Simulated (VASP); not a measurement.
# Mo (Im-3m) in VASP: notebook, part 2 of 2

VASP 6.6.1.

## Step 4: Relaxation of cell and atoms, PBE+D3(BJ)

This run uses another cell than the first one, of 15.37 Å³/atom.

INCAR

```
SYSTEM = Mo
  PREC = Accurate
  ENCUT = 500
  EDIFF = 1E-7
  ISMEAR = 0
  SIGMA = 0.1
  LREAL = .FALSE.
  LASPH = .TRUE.
  NELM = 120
  ALGO = Normal
  ISIF = 3
  LWAVE = .FALSE.
  LCHARG = .FALSE.
  GGA = PE
  IVDW = 12
  IBRION = 2
  NSW = 100
  EDIFFG = -0.005
  GGA_COMPAT = .FALSE.
  NELMIN = 4
```

KPOINTS

```
Automatic mesh
0
G
  18 18 18
  0 0 0
```

POSCAR

```
Mo
1.0
   -1.5663038707      1.5663038707      1.5663038707
    1.5663038707     -1.5663038707      1.5663038707
    1.5663038707      1.5663038707     -1.5663038707
Mo
1
Direct
    0.0000000000      0.0000000000      0.0000000000
```

Potentials or basis: VASP PAW PBE potentials, release 64 (Mo_sv).

The run is started by

```sh
> cat potpaw_PBE.64/Mo_sv/POTCAR > POTCAR
> mpirun -np 1 vasp_std > vasp.out
```

OUTCAR:

```text
SYSTEM = Mo
   PREC = Accurate
   ENCUT = 500
   EDIFF = 1E-7
   ISMEAR = 0
   LREAL = .FALSE.
   LASPH = .TRUE.
   NELM = 120
   ISIF = 3
   GGA = PE
   IVDW = 12
   IBRION = 2
   NSW = 100
   EDIFFG = -0.005
   NELMIN = 4
 IVDW          = 12

 ion  position               nearest neighbor table
   1  0.000  0.000  0.000-

  LATTYP: Found a body centered cubic cell.
 ALAT       =     3.1326077414

  Lattice vectors:

 A1 = (  -1.5663038707,   1.5663038707,   1.5663038707)
 A2 = (   1.5663038707,  -1.5663038707,   1.5663038707)
 A3 = (   1.5663038707,   1.5663038707,  -1.5663038707)

Analysis of symmetry for initial positions (statically):
=====================================================================
 Subroutine PRICEL returns:
 Original cell was already a primitive cell.

 Routine SETGRP: Setting up the symmetry group for a
 body centered cubic supercell.

 Subroutine GETGRP returns: Found 48 space group operations
 (whereof 48 operations were pure point group operations)
 out of a pool of 48 trial point group operations.

The static configuration has the point symmetry O_h .

Analysis of symmetry for dynamics (positions and initial velocities):
=====================================================================
 Subroutine PRICEL returns:
 Original cell was already a primitive cell.

 Routine SETGRP: Setting up the symmetry group for a
 body centered cubic supercell.

 Subroutine GETGRP returns: Found 48 space group operations
 (whereof 48 operations were pure point group operations)
 out of a pool of 48 trial point group operations.

The dynamic configuration has the point symmetry O_h .

 Subroutine INISYM returns: Found 48 space group operations
 (whereof 48 operations are pure point group operations),
 and found     1 'primitive' translations

----------------------------------------------------------------------------------------

                                     Primitive cell

[... 115 lines left out ...]
   AEXX    =    0.0000 exact exchange contribution
   IVDW    =    12    specifies the selected vdW correction
   LEPSILON=     F    determine dielectric tensor
   LRPA    =     F    only Hartree local field effects (RPA)
 conjugate gradient relaxation of ions
 non-spin polarized calculation
 Gauss-broadening in eV      SIGMA  =   0.10
  energy-cutoff  :      500.00
  volume of cell :       15.37
 maximum number of plane-waves:       402
   NGX =  9   NGY =  9   NGZ =  9

 number of electron      13.9999998 magnetization

 Free energy of the ion-electron system (eV)
  ---------------------------------------------------
  ext. energy  EPLUGINS =         0.00000000
  ---------------------------------------------------
  free energy    TOTEN  =       -10.92419136 eV

  energy without entropy =      -10.92185765  energy(sigma->0) =      -10.92302450

 E-fermi :  12.8912     XC(G=0): -13.4859

 val. band max:       12.8862745537   @ k =  -0.3889   0.4444   0.2778
 cond. band min:      12.9029594646   @ k =   0.3889   0.1111   0.0000
 fundamental gap:      0.0166849108
 Fermi energy:        12.8911804948

 k-point     1 :       0.0000    0.0000    0.0000
  band No.  band energies     occupation
      1     -48.4170      2.00000
      2     -21.6433      2.00000
      3     -21.6433      2.00000
      4     -21.6433      2.00000
      5       5.5762      2.00000
      6      11.4698      2.00000
      7      11.4698      2.00000
      8      11.4698      2.00000
      9      14.5589      0.00000
     10      14.5589      0.00000
     11      27.7239      0.00000
[... 309 lines left out ...]
 k-point    24 :       0.3889    0.1111    0.0000
  band No.  band energies     occupation
      1     -48.1336      2.00000
      2     -23.0280      2.00000
      3     -22.1541      2.00000
      4     -21.7203      2.00000
      5       7.8641      2.00000
      6       9.5472      2.00000
      7      12.9030      0.86770
      8      14.4664      0.00000
      9      15.6371      0.00000
     10      18.3857      0.00000
     11      24.8114      0.00000

 [... further k-points ...]

------------------------ aborting loop because EDIFF is reached ----------------------------------------

 Edisp (eV)   -0.72653

 E8    (eV) :    -0.3425

  FORCE on cell =-STRESS in cart. coord.  units (eV):
  Direction    XX          YY          ZZ          XY          YZ          ZX
  --------------------------------------------------------------------------------------
  -------------------------------------------------------------------------------------
  Total      -0.00320    -0.00320    -0.00320     0.00000     0.00000     0.00000
  in kB      -0.33351    -0.33351    -0.33351     0.00000     0.00000     0.00000
  external pressure =       -0.33 kB  Pullay stress =        0.00 kB

 VOLUME and BASIS-vectors are now :
 -----------------------------------------------------------------------------
  energy-cutoff  :      500.00
  volume of cell :       15.37
      direct lattice vectors                 reciprocal lattice vectors
    -1.566303871  1.566303871  1.566303871     0.000000000  0.319222859  0.319222859
     1.566303871 -1.566303871  1.566303871     0.319222859  0.000000000  0.319222859
     1.566303871  1.566303871 -1.566303871     0.319222859  0.319222859  0.000000000

 POSITION                                       TOTAL-FORCE (eV/Angst)
 -----------------------------------------------------------------------------------
      0.00000      0.00000      0.00000        -0.000000      0.000000      0.000000
 -----------------------------------------------------------------------------------
    total drift:                                0.000000     -0.000000     -0.000000

  FREE ENERGIE OF THE ION-ELECTRON SYSTEM (eV)
  ---------------------------------------------------
  free  energy   TOTEN  =       -11.6507169064 eV

  energy  without entropy=      -11.6483831897  energy(sigma->0) =      -11.64955005

 reached required accuracy - stopping structural energy minimisation
```

OSZICAR:

```text
N       E                     dE             d eps       ncg     rms          rms(c)
DAV:   1     0.878175033609E+02    0.87818E+02   -0.81422E+03  4346   0.127E+03
DAV:   2    -0.102755875242E+02   -0.98093E+02   -0.94721E+02  4674   0.335E+02
DAV:   3    -0.115602912445E+02   -0.12847E+01   -0.12746E+01  4952   0.385E+01
DAV:   4    -0.115636943314E+02   -0.34031E-02   -0.34026E-02  4688   0.232E+00
DAV:   5    -0.115637121332E+02   -0.17802E-04   -0.17800E-04  5018   0.165E-01    0.153E+01
DAV:   6    -0.110070450546E+02    0.55667E+00   -0.98114E-01  4602   0.121E+01    0.431E+00
DAV:   7    -0.109279006271E+02    0.79144E-01   -0.21213E-01  4994   0.526E+00    0.905E-01
DAV:   8    -0.109241183507E+02    0.37823E-02   -0.39760E-03  4494   0.904E-01    0.180E-01
DAV:   9    -0.109241829790E+02   -0.64628E-04   -0.90375E-05  5055   0.132E-01    0.793E-02
DAV:  10    -0.109241911219E+02   -0.81429E-05   -0.11354E-05  4566   0.447E-02    0.811E-03
DAV:  11    -0.109241914773E+02   -0.35539E-06   -0.24440E-07  5095   0.529E-03    0.133E-03
DAV:  12    -0.109241913427E+02    0.13460E-06   -0.92383E-09  2502   0.121E-03    0.864E-05
DAV:  13    -0.109241913633E+02   -0.20545E-07   -0.47792E-10  2361   0.312E-04
   1 F= -.11650717E+02 E0= -.11649550E+02  d E =-.116507E+02
```

CONTCAR:

```text
Mo
   1.00000000000000
    -1.5663038707000001    1.5663038707000001    1.5663038707000001
     1.5663038707000001   -1.5663038707000001    1.5663038707000001
     1.5663038707000001    1.5663038707000001   -1.5663038707000001
  Mo
     1
Direct
     0.0000000000000000    0.0000000000000000    0.0000000000000000

  0.00000000E+00  0.00000000E+00  0.00000000E+00
```

It took 20 s on 1 thread of Intel Xeon Platinum 8259CL at 2.50GHz (Skylake/Cascade Lake), shared host; peak memory 0.16 GiB.

What came out:

| Property | Result |
| --- | --- |
| Free energy | -11.6507 eV |
| Pressure after relaxing | 0.0 GPa |
| Band gap on the k mesh | zero (bands 7 and 8 overlap by 5.47 eV) |
| Dispersion energy per atom | -0.727 eV |

Final structure:
```
Mo
1.0
    -1.56630    1.56630    1.56630
     1.56630   -1.56630    1.56630
     1.56630    1.56630   -1.56630
Mo
1
Direct
  0.00000 0.00000 0.00000
```

Levels at points of the mesh, in eV from the Fermi level:
```
           k point  band 5  band 6  band 7  band 8  band 9  band 10
(0.00, 0.00, 0.00)   -7.31   -1.42   -1.42   -1.42    1.67     1.67
(0.50, 0.00, 0.00)   -5.45   -3.51    1.67    1.71    2.35     4.84
(0.50, 0.50, 0.50)   -5.60   -5.60    4.05    4.05    4.05     9.17
```

## Step 5: The runs side by side

| task | cell | k mesh | gap on the mesh (eV) | pressure (GPa) | relaxed volume (Å³/atom) |
| --- | --- | --- | --- | --- | --- |
| relaxation of cell and atoms | relaxed from a = 2.743 Å, angles 109.5°, 1 atom | 8 × 8 × 8 | none | -0.3 | 15.42 |
| single point | a = 2.711 Å, angles 109.5°, 1 atom | 18 × 18 × 18 | none | 0.6 | - |
| relaxation of cell and atoms | relaxed from a = 2.713 Å, angles 109.5°, 1 atom | 18 × 18 × 18 | none | 0.0 | 15.37 |

Alike in all rows: level PBE+D3(BJ); potentials or basis VASP PAW PBE potentials, release 64 (Mo_sv); no spin polarisation; cutoff (eV) 500; smearing gaussian 0.1 eV.

Absolute energies hang on the potentials; compare differences alone.

The gap in the log of VASP goes by the Fermi energy; the results here count the filled bands.